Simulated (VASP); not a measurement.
# Cd2SnO3 (P-6m2) in VASP: notebook

Runs on Cd2SnO3. Level: PBE. Tasks: single point.

Program: VASP 6.6.1. These are calculated values, not measurements. Logs are shortened: lines on timing, memory, paths and dates and some standing lists are left out, and cuts for length are marked.

**1. The cell of the first run**

Symmetry: P-6m2, No. 187, hexagonal system. The conventional cell has a = 3.783 Å, b = 3.783 Å, c = 8.023 Å, α = 90.00°, β = 90.00°, γ = 120.00°. Within 3.5 Å of Cd (site symmetry 3m) lie 9 O at 2.59 to 3.41 Å and 1 Cd at 2.80 Å and 3 Sn at 3.41 Å. Within 2.9 Å of Sn (site symmetry -6m2) lie 3 O at 2.18 Å. O (site symmetry -6m2) has 3 O at 2.18 Å and 6 Cd at 2.59 Å within 2.9 Å. Within 2.9 Å of O (site symmetry -6m2) lie 3 Sn at 2.18 Å. Within 2.9 Å of O (site symmetry -6m2) lie 3 O at 2.18 Å and 6 Cd at 2.59 Å.

The cell was generated, and may not be a known phase.

**2. Single point, PBE**

INCAR

```
PREC = Accurate
ENCUT = 520
EDIFF = 1E-7
ISMEAR = 0
SIGMA = 0.1
LREAL = F
LASPH = T
NELM = 80
ALGO = Normal
ISIF = 2
LWAVE = F
LCHARG = T
GGA = PE
LELF = T
LVHAR = T
NBANDS = 37
```

KPOINTS

```
Automatic mesh
0
Gamma
  6 6 2
```

POSCAR

```
Cd2SnO3
1.0
    3.7834353372     -0.0000000027      0.0000000000
   -1.8917176663      3.2765511169      0.0000000000
    0.0000000000      0.0000000000      8.0227117227
Cd Sn O
2 1 3
Direct
    0.6666666667      0.3333333333      0.3256340544
    0.6666666667      0.3333333333      0.6743659456
    0.0000000000      0.0000000000      0.0000000000
    0.0000000000      0.0000000000      0.5000000000
    0.3333333333      0.6666666667      0.0000000000
    0.3333333333      0.6666666667      0.5000000000
```

Potentials or basis: VASP PAW PBE potentials, release 64 (Cd, Sn_d, O).

On the command line:

```
$ cat potpaw_PBE.64/Cd/POTCAR potpaw_PBE.64/Sn_d/POTCAR potpaw_PBE.64/O/POTCAR > POTCAR
$ mpirun -np 1 vasp_std > vasp.out
```

OUTCAR:

```text
PREC = Accurate
   ENCUT = 520
   EDIFF = 1E-7
   ISMEAR = 0
   LREAL = F
   LASPH = T
   NELM = 80
   ISIF = 2
   GGA = PE

 ion  position               nearest neighbor table
   1  0.667  0.333  0.326-   6 2.59   6 2.59   4 2.59   4 2.59   4 2.59   6 2.59   2 2.80   3 3.41
                             3 3.41   3 3.41
   2  0.667  0.333  0.674-   6 2.59   6 2.59   4 2.59   4 2.59   4 2.59   6 2.59   1 2.80   3 3.41
                             3 3.41   3 3.41
   3  0.000  0.000  0.000-   5 2.18   5 2.18   5 2.18   1 3.41   2 3.41   2 3.41   1 3.41   2 3.41
                             1 3.41
   4  0.000  0.000  0.500-   1 2.59   2 2.59   1 2.59   2 2.59   1 2.59   2 2.59
   5  0.333  0.667  0.000-   3 2.18   3 2.18   3 2.18
   6  0.333  0.667  0.500-   1 2.59   2 2.59   1 2.59   2 2.59   1 2.59   2 2.59

  LATTYP: Found a hexagonal cell.
 ALAT       =     3.7834353372
 C/A-ratio  =     2.1204833723

  Lattice vectors:

 A1 = (   3.7834353372,  -0.0000000027,   0.0000000000)
 A2 = (  -1.8917176663,   3.2765511169,   0.0000000000)
 A3 = (   0.0000000000,   0.0000000000,   8.0227117227)

Analysis of symmetry for initial positions (statically):
=====================================================================
 Subroutine PRICEL returns:
 Original cell was already a primitive cell.

 Routine SETGRP: Setting up the symmetry group for a
 hexagonal supercell.

 Subroutine GETGRP returns: Found 12 space group operations
 (whereof 12 operations were pure point group operations)
 out of a pool of 24 trial point group operations.

The static configuration has the point symmetry D_3h.

Analysis of symmetry for dynamics (positions and initial velocities):
=====================================================================
 Subroutine PRICEL returns:
 Original cell was already a primitive cell.

 Routine SETGRP: Setting up the symmetry group for a
 hexagonal supercell.

 Subroutine GETGRP returns: Found 12 space group operations
 (whereof 12 operations were pure point group operations)
 out of a pool of 24 trial point group operations.

The dynamic configuration has the point symmetry D_3h.

 Subroutine INISYM returns: Found 12 space group operations
 (whereof 12 operations are pure point group operations),
 and found     1 'primitive' translations

----------------------------------------------------------------------------------------

                                     Primitive cell

  volume of cell :      99.4545

  direct lattice vectors                    reciprocal lattice vectors
     3.783435337 -0.000000003  0.000000000     0.264310055  0.152599481  0.000000000
    -1.891717666  3.276551117  0.000000000     0.000000000  0.305198962  0.000000000
     0.000000000  0.000000000  8.022711723     0.000000000  0.000000000  0.124646134

  length of vectors
     3.783435337  3.783435337  8.022711723     0.305198962  0.305198962  0.124646134

  position of ions in fractional coordinates (direct lattice)
     0.666666667  0.333333333  0.325634054
     0.666666667  0.333333333  0.674365946
     0.000000000  0.000000000  0.000000000
     0.000000000  0.000000000  0.500000000
     0.333333333  0.666666667  0.000000000
     0.333333333  0.666666667  0.500000000

  ion indices of the primitive-cell ions
   primitive index   ion index
                 1           1
                 2           2
                 3           3
                 4           4
                 5           5
                 6           6

----------------------------------------------------------------------------------------

 KPOINTS: Automatic mesh

Automatic generation of k-mesh.
 Grid dimensions read from file:
 generate k-points for:    6    6    2

 Generating k-lattice:

  Cartesian coordinates                     Fractional coordinates (reciprocal lattice)
     0.044051676  0.025433247  0.000000000     0.166666667 -0.000000000  0.000000000
     0.000000000  0.050866494  0.000000000     0.000000000  0.166666667  0.000000000
     0.000000000  0.000000000  0.062323067     0.000000000  0.000000000  0.500000000

  Length of vectors
     0.050866494  0.050866494  0.062323067

  Shift w.r.t. Gamma in fractional coordinates (k-lattice)
     0.000000000  0.000000000  0.000000000

 Subroutine IBZKPT returns following result:
 ===========================================

 Found     14 irreducible k-points:

 Following reciprocal coordinates:
            Coordinates               Weight
  0.000000  0.000000  0.000000      1.000000
  0.166667  0.000000  0.000000      6.000000
  0.333333  0.000000  0.000000      6.000000
  0.500000  0.000000  0.000000      3.000000
  0.166667  0.166667  0.000000      6.000000
  0.333333  0.166667  0.000000     12.000000
  0.333333  0.333333  0.000000      2.000000
  0.000000  0.000000  0.500000      1.000000
  0.166667  0.000000  0.500000      6.000000
  0.333333  0.000000  0.500000      6.000000
  0.500000  0.000000  0.500000      3.000000
  0.166667  0.166667  0.500000      6.000000
  0.333333  0.166667  0.500000     12.000000
  0.333333  0.333333  0.500000      2.000000
   k-points           NKPTS =     14   k-points in BZ     NKDIM =     14   number of bands    NBANDS=     37
   number of dos      NEDOS =    301   number of ions     NIONS =      6
   total plane-waves  NPLWV =  47040
   dimension x,y,z NGX =    28 NGY =   28 NGZ =   60
   dimension x,y,z NGXF=    56 NGYF=   56 NGZF=  120
   ions per type =               2   1   3
   NGX,Y,Z   is equivalent  to a cutoff of  12.30, 12.30, 12.43 a.u.
   NGXF,Y,Z  is equivalent  to a cutoff of  24.61, 24.61, 24.87 a.u.
 SYSTEM =  unknown system
   PREC   = accura    normal or accurate (medium, high low for compatibility)
   ISTART =      0    job   : 0-new  1-cont  2-samecut
   ICHARG =      2    charge: 1-file 2-atom 10-const
   ISPIN  =      1    spin polarized calculation?
   LNONCOLLINEAR =      F non collinear calculations
   LSORBIT =      F    spin-orbit coupling
   LASPH  =      T    aspherical Exc in radial PAW
   ENCUT  =  520.0 eV  38.22 Ry    6.18 a.u.   7.03  7.03 14.92*2*pi/ulx,y,z
   NELM   =     80;   NELMIN=  2; NELMDL= -5     # of ELM steps
   EDIFF  = 0.1E-06   stopping-criterion for ELM
   LREAL  =      F    real-space projection
   EDIFFG = 0.1E-05   stopping-criterion for IOM
   NSW    =      0    number of steps for IOM
   IBRION =     -1    ionic relax: 0-MD 1-quasi-New 2-CG
   NFREE  =      0    steps in history (QN), initial steepest desc. (CG)
   ISIF   =      2    stress and relaxation
   ISYM   =      2    0-nonsym 1-usesym 2-fastsym
   POTIM  = 0.5000    time-step for ionic-motion
   TEBEG  =    0.0;   TEEND  =   0.0 temperature during run
   PSTRESS=    0.0 pullay stress
   NELECT =      56.0000    total number of electrons
   NUPDOWN=      -1.0000    fix difference up-down
   EMIN   =  10.00;   EMAX   =-10.00  energy-range for DOS
   EFERMI =   0.00;   METHOD = LEGACY
   ISMEAR =     0;   SIGMA  =   0.10  broadening in eV -4-tet -1-fermi 0-gaus
   EFERMI_NEDOS =   21; number of points for ismear=-14 and -15
   IALGO  =     38    algorithm
   IMIX   =      4    mixing-type and parameters
     AMIX     =   0.40;   BMIX     =  1.00
     AMIX_MAG =   1.60;   BMIX_MAG =  1.00
  volume/ion in A,a.u.               =      16.58       111.86
  Fermi-wavevector in a.u.,A,eV,Ry     =   1.351853  2.554631 24.864723  1.827506
  Thomas-Fermi vector in A             =   2.479240
   LORBIT       =      0    0 simple, 1 ext, 2 COOP (PROOUT), +10 PAW based schemes
   GGA     = PE    functional components
   LHFCALC =     F    Hartree Fock is set to
   AEXX    =    0.0000 exact exchange contribution
   IVDW    =     0    specifies the selected vdW correction
   LEPSILON=     F    determine dielectric tensor
   LRPA    =     F    only Hartree local field effects (RPA)
 non-spin polarized calculation
 Gauss-broadening in eV      SIGMA  =   0.10
  energy-cutoff  :      520.00
  volume of cell :       99.45
 maximum number of plane-waves:      2703
   NGX = 15   NGY = 15   NGZ = 29

 number of electron      55.9999976 magnetization

 Free energy of the ion-electron system (eV)
  ---------------------------------------------------
  ext. energy  EPLUGINS =         0.00000000
  ---------------------------------------------------
  free energy    TOTEN  =       -20.20248168 eV

  energy without entropy =      -20.18082638  energy(sigma->0) =      -20.19165403

 E-fermi :   3.5754     XC(G=0): -10.5477

 val. band max:        3.5521363255   @ k =   0.1667   0.1667   0.0000
 cond. band min:       3.6338108606   @ k =   0.1667   0.1667   0.0000
 fundamental gap:      0.0816745351
 Fermi energy:         3.5754471499

 k-point     1 :       0.0000    0.0000    0.0000
  band No.  band energies     occupation
      1     -18.1567      2.00000
      2     -17.9834      2.00000
      3     -17.9834      2.00000
      4     -17.8766      2.00000
      5     -17.8766      2.00000
      6     -15.3089      2.00000
[... 29 lines left out ...]
     36      13.1735      0.00000
     37      13.1735      0.00000

 k-point     2 :       0.1667    0.0000    0.0000
  band No.  band energies     occupation
      1     -18.1762      2.00000
      2     -17.9639      2.00000
      3     -17.9632      2.00000
      4     -17.8836      2.00000
      5     -17.8780      2.00000
      6     -15.1423      2.00000
[... 29 lines left out ...]
     36      11.9653      0.00000
     37      12.3538      0.00000

 k-point     3 :       0.3333    0.0000    0.0000
  band No.  band energies     occupation
      1     -18.2202      2.00000
      2     -17.9244      2.00000
      3     -17.9187      2.00000
      4     -17.8974      2.00000
      5     -17.8808      2.00000
      6     -14.7730      2.00000
[... 29 lines left out ...]
     36      10.8058      0.00000
     37      11.1841      0.00000

 k-point     4 :       0.5000    0.0000    0.0000
  band No.  band energies     occupation
      1     -18.2431      2.00000
      2     -17.9044      2.00000
      3     -17.9043      2.00000
      4     -17.8959      2.00000
      5     -17.8822      2.00000
      6     -14.6422      2.00000
[... 29 lines left out ...]
     36      10.7401      0.00000
     37      11.2769      0.00000
[... 283 lines left out ...]
      1     -18.2031      2.00000
      2     -17.9517      2.00000
      3     -17.9193      2.00000
      4     -17.8927      2.00000
      5     -17.8814      2.00000
      6     -14.8268      2.00000
[... 29 lines left out ...]
     36      10.8299      0.00000
     37      12.0857      0.00000

 k-point    13 :       0.3333    0.1667    0.5000
  band No.  band energies     occupation
      1     -18.2271      2.00000
      2     -17.9231      2.00000
      3     -17.9009      2.00000
      4     -17.8969      2.00000
      5     -17.8857      2.00000
      6     -14.6381      2.00000
[... 29 lines left out ...]
     36       9.7357      0.00000
     37      11.6932      0.00000

 k-point    14 :       0.3333    0.3333    0.5000
  band No.  band energies     occupation
      1     -18.2205      2.00000
      2     -17.9169      2.00000
      3     -17.9041      2.00000
      4     -17.8983      2.00000
      5     -17.8925      2.00000
      6     -14.5671      2.00000
[... 29 lines left out ...]
     36       9.7886      0.00000
     37      10.7370      0.00000

------------------------ aborting loop because EDIFF is reached ----------------------------------------

  FORCE on cell =-STRESS in cart. coord.  units (eV):
  Direction    XX          YY          ZZ          XY          YZ          ZX
  --------------------------------------------------------------------------------------
  -------------------------------------------------------------------------------------
  Total        0.2026992      0.2026992      0.1861566     -0.0000000      0.0000000      0.0000000
  in kB        3.2654137      3.2654137      2.9989184     -0.0000000      0.0000000      0.0000000
  external PRESSURE =       3.1765820 kB  Pullay stress =       0.0000000 kB

 VOLUME and BASIS-vectors are now :
 -----------------------------------------------------------------------------
  energy-cutoff  :      520.00
  volume of cell :       99.45
      direct lattice vectors                 reciprocal lattice vectors
     3.783435337 -0.000000003  0.000000000     0.264310055  0.152599481  0.000000000
    -1.891717666  3.276551117  0.000000000     0.000000000  0.305198962  0.000000000
     0.000000000  0.000000000  8.022711723     0.000000000  0.000000000  0.124646134

 POSITION                                       TOTAL-FORCE (eV/Angst)
 -----------------------------------------------------------------------------------
      1.89172      1.09218      2.61247         0.000000     -0.000000     -0.084146
      1.89172      1.09218      5.41024         0.000000     -0.000000      0.084146
      0.00000      0.00000      0.00000         0.000000     -0.000000     -0.000000
      0.00000      0.00000      4.01136         0.000000     -0.000000     -0.000000
      0.00000      2.18437      0.00000        -0.000000      0.000000     -0.000000
      0.00000      2.18437      4.01136        -0.000000     -0.000000     -0.000000
 -----------------------------------------------------------------------------------
    total drift:                                0.000003     -0.000002      0.000000

  FREE ENERGIE OF THE ION-ELECTRON SYSTEM (eV)
  ---------------------------------------------------
  free  energy   TOTEN  =       -20.2024816797 eV

  energy  without entropy=      -20.1808263824  energy(sigma->0) =      -20.19165403
```

Run time: 1.8 min. Hardware: 1 thread of AMD EPYC 7R13 (Zen 3), shared host; peak memory 0.18 GiB.

Results:

- Free energy: -20.2025 eV
- Pressure: 0.3 GPa
- Largest force: 0.084 eV/Å
- Band gap on the k mesh: zero (bands 28 and 29 overlap by 1.14 eV)

Forces in eV/Å, atoms in the order of the input:
```
Cd   0.000  0.000 -0.084
Cd   0.000  0.000  0.084
Sn   0.000  0.000  0.000
O    0.000  0.000  0.000
O    0.000  0.000  0.000
O    0.000  0.000  0.000
```

Caveat: the k points lie up to 0.39 Å⁻¹ apart, too coarse for converged energies and pressures of a metal; spin-orbit coupling is left out, which moves the levels of the heavy elements.

(Continued in part 2 of 2.)

The gap in the log of VASP goes by the Fermi energy; the results here count the filled bands.